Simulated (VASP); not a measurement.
# HgTe (Cmcm) in VASP: relaxation of cell and atoms with PBEsol

Aim: the relaxation of cell and atoms of HgTe with PBEsol.

All numbers are computed with VASP 6.6.1; they aren't measurements. Logs are shortened: lines on timing, memory, paths and dates and some standing lists are left out, and cuts for length are marked.

**1. The cell of the first run**

Symmetry: Cmcm, No. 63, orthorhombic system. Conventional cell: a = 5.985 Å, b = 6.934 Å, c = 5.798 Å, α = 90.00°, β = 90.00°, γ = 90.00°. Within 4.0 Å of Hg (site symmetry m2m) lie 6 Te at 3.02 to 3.87 Å and 2 Hg at 3.63 Å. Te (site symmetry m2m) has 6 Hg at 3.02 to 3.87 Å within 4.0 Å.

**2. Relaxation of cell and atoms, PBEsol**

INCAR

```
SYSTEM = HgTe
PREC = Accurate ; ENCUT = 500
EDIFF = 1E-7 ; ISMEAR = -1
SIGMA = 0.05 ; LREAL = .FALSE.
LASPH = .TRUE. ; NELM = 120
ALGO = Normal ; ISIF = 3
LWAVE = .FALSE. ; LCHARG = .FALSE.
GGA = PS ; IBRION = 2
NSW = 80 ; EDIFFG = -0.03
GGA_COMPAT = .FALSE. ; NELMIN = 4
```

KPOINTS

```
Automatic mesh
0
G
  4 4 3
  0 0 0
```

POSCAR

```
HgTe
1.0
    2.9925180000     -3.4669290000      0.0000000000
    2.9925180000      3.4669290000      0.0000000000
    0.0000000000      0.0000000000      5.7981570000
Hg Te
2 2
Direct
    0.3430500000      0.6569500000      0.7500000000
    0.6569500000      0.3430500000      0.2500000000
    0.7848090000      0.2151910000      0.7500000000
    0.2151910000      0.7848090000      0.2500000000
```

Potentials or basis: VASP PAW PBE potentials, release 64 (Hg, Te).

Started as:

```sh
$ cat potpaw_PBE.64/Hg/POTCAR potpaw_PBE.64/Te/POTCAR > POTCAR
$ mpirun -np 1 vasp_std > vasp.out
```

OUTCAR:

```text
SYSTEM = HgTe
   PREC = Accurate
   ENCUT = 500
   EDIFF = 1E-7
   ISMEAR = -1
   LREAL = .FALSE.
   LASPH = .TRUE.
   NELM = 120
   ISIF = 3
   GGA = PS
   IBRION = 2
   NSW = 80
   EDIFFG = -0.03
   NELMIN = 4

 ion  position               nearest neighbor table
   1  0.343  0.657  0.750-   3 3.02   3 3.02   4 3.03   4 3.03   3 3.06   2 3.63   2 3.63
   2  0.657  0.343  0.250-   4 3.02   4 3.02   3 3.03   3 3.03   4 3.06   1 3.63   1 3.63
   3  0.785  0.215  0.750-   1 3.02   1 3.02   2 3.03   2 3.03   1 3.06
   4  0.215  0.785  0.250-   2 3.02   2 3.02   1 3.03   1 3.03   2 3.06

  LATTYP: Found a base centered orthorhombic cell.
 ALAT       =     5.9850360000
 B/A-ratio  =     1.1585323798
 C/A-ratio  =     0.9687756264

  Lattice vectors:

 A1 = (   2.9925180000,  -3.4669290000,   0.0000000000)
 A2 = (   2.9925180000,   3.4669290000,   0.0000000000)
 A3 = (   0.0000000000,   0.0000000000,   5.7981570000)

Analysis of symmetry for initial positions (statically):
=====================================================================
 Subroutine PRICEL returns:
 Original cell was already a primitive cell.

 Routine SETGRP: Setting up the symmetry group for a
 base centered orthorhombic supercell.

 Subroutine GETGRP returns: Found  8 space group operations
 (whereof  4 operations were pure point group operations)
 out of a pool of  8 trial point group operations.

The static configuration has the point symmetry C_2h.
 The point group associated with its full space group is D_2h.

Analysis of symmetry for dynamics (positions and initial velocities):
=====================================================================
 Subroutine PRICEL returns:
 Original cell was already a primitive cell.

 Routine SETGRP: Setting up the symmetry group for a
 base centered orthorhombic supercell.

 Subroutine GETGRP returns: Found  8 space group operations
 (whereof  4 operations were pure point group operations)
 out of a pool of  8 trial point group operations.

The dynamic configuration has the point symmetry C_2h.
 The point group associated with its full space group is D_2h.

 Subroutine INISYM returns: Found  8 space group operations
 (whereof  4 operations are pure point group operations),
 and found     1 'primitive' translations

----------------------------------------------------------------------------------------

                                     Primitive cell

  volume of cell :     120.3100

  direct lattice vectors                    reciprocal lattice vectors
     2.992518000 -3.466929000  0.000000000     0.167083373 -0.144219856  0.000000000
     2.992518000  3.466929000  0.000000000     0.167083373  0.144219856  0.000000000
     0.000000000  0.000000000  5.798157000     0.000000000  0.000000000  0.172468596

  length of vectors
     4.579821030  4.579821030  5.798157000     0.220717512  0.220717512  0.172468596

  position of ions in fractional coordinates (direct lattice)
     0.343050000  0.656950000  0.750000000
     0.656950000  0.343050000  0.250000000
     0.784809000  0.215191000  0.750000000
     0.215191000  0.784809000  0.250000000

  ion indices of the primitive-cell ions
   primitive index   ion index
                 1           1
                 2           2
                 3           3
                 4           4

----------------------------------------------------------------------------------------

 KPOINTS: Automatic mesh

Automatic generation of k-mesh.
 Grid dimensions read from file:
 generate k-points for:    4    4    3

 Generating k-lattice:

  Cartesian coordinates                     Fractional coordinates (reciprocal lattice)
     0.041770843 -0.036054964  0.000000000     0.250000000 -0.000000000  0.000000000
     0.041770843  0.036054964  0.000000000    -0.000000000  0.250000000  0.000000000
     0.000000000  0.000000000  0.057489532     0.000000000  0.000000000  0.333333333

  Length of vectors
     0.055179378  0.055179378  0.057489532

  Shift w.r.t. Gamma in fractional coordinates (k-lattice)
     0.000000000  0.000000000  0.000000000

 Subroutine IBZKPT returns following result:
 ===========================================

 Found     14 irreducible k-points:

 Following reciprocal coordinates:
            Coordinates               Weight
  0.000000  0.000000  0.000000      1.000000
  0.250000  0.000000  0.000000      4.000000
  0.500000  0.000000  0.000000      2.000000
  0.250000  0.250000  0.000000      2.000000
  0.500000  0.250000  0.000000      4.000000
 -0.250000  0.250000  0.000000      2.000000
  0.500000  0.500000  0.000000      1.000000
  0.000000  0.000000  0.333333      2.000000
  0.250000  0.000000  0.333333      8.000000
  0.500000  0.000000  0.333333      4.000000
  0.250000  0.250000  0.333333      4.000000
  0.500000  0.250000  0.333333      8.000000
 -0.250000  0.250000  0.333333      4.000000
  0.500000  0.500000  0.333333      2.000000
   k-points           NKPTS =     14   k-points in BZ     NKDIM =     14   number of bands    NBANDS=     22
   number of dos      NEDOS =    301   number of ions     NIONS =      4
   total plane-waves  NPLWV =  54432
   dimension x,y,z NGX =    36 NGY =   36 NGZ =   42
   dimension x,y,z NGXF=    72 NGYF=   72 NGZF=   84
   ions per type =               2   2
   NGX,Y,Z   is equivalent  to a cutoff of  13.07, 13.07, 12.04 a.u.
   NGXF,Y,Z  is equivalent  to a cutoff of  26.14, 26.14, 24.08 a.u.
 SYSTEM =  HgTe
   PREC   = accura    normal or accurate (medium, high low for compatibility)
   ISTART =      0    job   : 0-new  1-cont  2-samecut
   ICHARG =      2    charge: 1-file 2-atom 10-const
   ISPIN  =      1    spin polarized calculation?
   LNONCOLLINEAR =      F non collinear calculations
   LSORBIT =      F    spin-orbit coupling
   LASPH  =      T    aspherical Exc in radial PAW
   ENCUT  =  500.0 eV  36.75 Ry    6.06 a.u.   8.35  8.35 10.57*2*pi/ulx,y,z
   NELM   =    120;   NELMIN=  4; NELMDL= -5     # of ELM steps
   EDIFF  = 0.1E-06   stopping-criterion for ELM
   LREAL  =      F    real-space projection
   EDIFFG = -.3E-01   stopping-criterion for IOM
   NSW    =     80    number of steps for IOM
   IBRION =      2    ionic relax: 0-MD 1-quasi-New 2-CG
   NFREE  =      1    steps in history (QN), initial steepest desc. (CG)
   ISIF   =      3    stress and relaxation
   ISYM   =      2    0-nonsym 1-usesym 2-fastsym
   POTIM  = 0.5000    time-step for ionic-motion
   TEBEG  =    0.0;   TEEND  =   0.0 temperature during run
   PSTRESS=    0.0 pullay stress
   NELECT =      36.0000    total number of electrons
   NUPDOWN=      -1.0000    fix difference up-down
   EMIN   =  10.00;   EMAX   =-10.00  energy-range for DOS
   EFERMI =   0.00;   METHOD = LEGACY
   ISMEAR =    -1;   SIGMA  =   0.05  broadening in eV -4-tet -1-fermi 0-gaus
   EFERMI_NEDOS =   21; number of points for ismear=-14 and -15
   IALGO  =     38    algorithm
   IMIX   =      4    mixing-type and parameters
     AMIX     =   0.40;   BMIX     =  1.00
     AMIX_MAG =   1.60;   BMIX_MAG =  1.00
  volume/ion in A,a.u.               =      30.08       202.97
  Fermi-wavevector in a.u.,A,eV,Ry     =   1.094986  2.069223 16.313299  1.198994
  Thomas-Fermi vector in A             =   2.231301
   LORBIT       =      0    0 simple, 1 ext, 2 COOP (PROOUT), +10 PAW based schemes
   GGA     = PS    functional components
   LHFCALC =     F    Hartree Fock is set to
   AEXX    =    0.0000 exact exchange contribution
   IVDW    =     0    specifies the selected vdW correction
   LEPSILON=     F    determine dielectric tensor
   LRPA    =     F    only Hartree local field effects (RPA)
 conjugate gradient relaxation of ions
 non-spin polarized calculation
  energy-cutoff  :      500.00
  volume of cell :      120.31
 maximum number of plane-waves:      3079
 NGX is ok and might be reduce to    36

--------------------------------------- Ionic step        1  -------------------------------------------

 number of electron      35.9999993 magnetization

 Free energy of the ion-electron system (eV)
  ---------------------------------------------------
  ext. energy  EPLUGINS =         0.00000000
  ---------------------------------------------------
  free energy    TOTEN  =        -8.16952610 eV

  energy without entropy =       -8.13949193  energy(sigma->0) =       -8.15450902

 E-fermi :   3.6905     XC(G=0):  -9.7491

 val. band max:        3.6746170119   @ k =   0.5000   0.0000   0.3333
 cond. band min:       3.7572272045   @ k =   0.5000   0.2500   0.0000
 fundamental gap:      0.0826101925
 Fermi energy:         3.6905370176

 k-point     1 :       0.0000    0.0000    0.0000
  band No.  band energies     occupation
      1      -8.1266      2.00000
      2      -7.0173      2.00000
      3      -3.0784      2.00000
      4      -2.9849      2.00000
      5      -2.9576      2.00000
      6      -2.9065      2.00000
[... 446 lines left out ...]
  FREE ENERGIE OF THE ION-ELECTRON SYSTEM (eV)
  ---------------------------------------------------
  free  energy   TOTEN  =        -8.2460285610 eV

  energy  without entropy=       -8.2130726171  energy(sigma->0) =       -8.22955059

[... ionic steps 4 to 14 ...]

--------------------------------------- Ionic step       15  -------------------------------------------

 number of electron      36.0000001 magnetization

------------------------ aborting loop because EDIFF is reached ----------------------------------------

  FORCE on cell =-STRESS in cart. coord.  units (eV):
  Direction    XX          YY          ZZ          XY          YZ          ZX
  --------------------------------------------------------------------------------------
  -------------------------------------------------------------------------------------
  Total       -0.0436285      0.0539252      0.1011243      0.0000000      0.0000000      0.0000000
  in kB       -0.6432481      0.7950599      1.4909512      0.0000000      0.0000000      0.0000000
  external PRESSURE =       0.5475876 kB  Pullay stress =       0.0000000 kB
[... 61 lines left out ...]
  energy  without entropy=       -8.2977159496  energy(sigma->0) =       -8.30519661

--------------------------------------- Ionic step       17  -------------------------------------------

 number of electron      36.0000002 magnetization

 Free energy of the ion-electron system (eV)
  ---------------------------------------------------
  ext. energy  EPLUGINS =         0.00000000
  ---------------------------------------------------
  free energy    TOTEN  =        -8.31294734 eV

  energy without entropy =       -8.29837434  energy(sigma->0) =       -8.30566084

 E-fermi :   4.8424     XC(G=0): -10.2726

 val. band max:        4.7501884963   @ k =   0.2500   0.0000   0.3333
 cond. band min:       4.8931122583   @ k =   0.5000   0.0000   0.0000
 fundamental gap:      0.1429237620
 Fermi energy:         4.8424355155

 k-point     1 :       0.0000    0.0000    0.0000
  band No.  band energies     occupation
      1      -7.6609      2.00000
      2      -6.1102      2.00000
      3      -2.2448      2.00000
      4      -2.2337      2.00000
      5      -2.0527      2.00000
      6      -2.0344      2.00000
[... 370 lines left out ...]
  FREE ENERGIE OF THE ION-ELECTRON SYSTEM (eV)
  ---------------------------------------------------
  free  energy   TOTEN  =        -8.3129473414 eV

  energy  without entropy=       -8.2983743370  energy(sigma->0) =       -8.30566084

 reached required accuracy - stopping structural energy minimisation
```

Run time: 4.8 min. Hardware: 1 thread of Intel Xeon 8481C, shared host; peak memory 0.25 GiB.

What came out:

```yaml
Free_energy: -8.3129 eV
Relaxed_volume: 27.18 Å³/atom
Relaxed_cell: a = 4.451 Å, b = 4.451 Å, c = 5.526 Å, α = 90.00°, β = 90.00°, γ = 96.72°
Space_group_after_relaxing_to_0.1_Å: Cmcm (No. 63)
Energy_gained_by_relaxing: 35.9 meV/atom
Ionic_steps: 17
Pressure_after_relaxing: -0.1 GPa
Largest_force_after_relaxing: 0.019 eV/Å
Band_gap_on_the_k_mesh: zero (bands 18 and 19 overlap by 2.16 eV)
```

Forces on the atoms (eV/Å):
```
Hg   0.000 -0.019  0.000
Hg   0.000  0.019  0.000
Te   0.000 -0.002  0.000
Te   0.000  0.002  0.000
```

The path:
```csv
step,energy change (eV),largest force (eV/Å),pressure (GPa),volume (Å³)
1,0.0000,0.0284,-2.98,120.31
2,-0.0696,0.2903,1.05,110.83
3,-0.0765,0.2268,-0.01,112.87
4,-0.0818,0.2257,0.01,112.58
5,-0.0972,0.2169,0.04,111.73
6,-0.1218,0.1671,0.18,110.02
7,-0.1193,0.0363,0.99,106.59
8,-0.1305,0.1130,0.45,108.55
9,-0.1369,0.0512,-0.25,109.66
10,-0.1373,0.0348,-0.47,110.04
11,-0.1413,0.0380,-0.08,109.31
12,-0.1413,0.0397,-0.04,109.25
13,-0.1419,0.0385,0.03,109.00
14,-0.1425,0.0369,0.16,108.56
15,-0.1429,0.0309,0.05,108.67
16,-0.1432,0.0220,-0.11,108.84
17,-0.1434,0.0192,-0.08,108.72
```

Final structure:
```
Hg Te
1.0
     2.95740   -3.32648    0.00000
     2.95740    3.32648    0.00000
     0.00000    0.00000    5.52556
Hg Te
2 2
Direct
  0.34131 0.65869 0.75000
  0.65869 0.34131 0.25000
  0.82022 0.17978 0.75000
  0.17978 0.82022 0.25000
```

Caveat: the k points lie up to 0.38 Å⁻¹ apart in the final cell, too coarse for converged energies and pressures of a metal; the PAW data sets were made with another functional, which shifts forces and pressure a little; spin-orbit coupling is left out, which moves the levels of the heavy elements.

The gap in the log of VASP goes by the Fermi energy; the results here count the filled bands.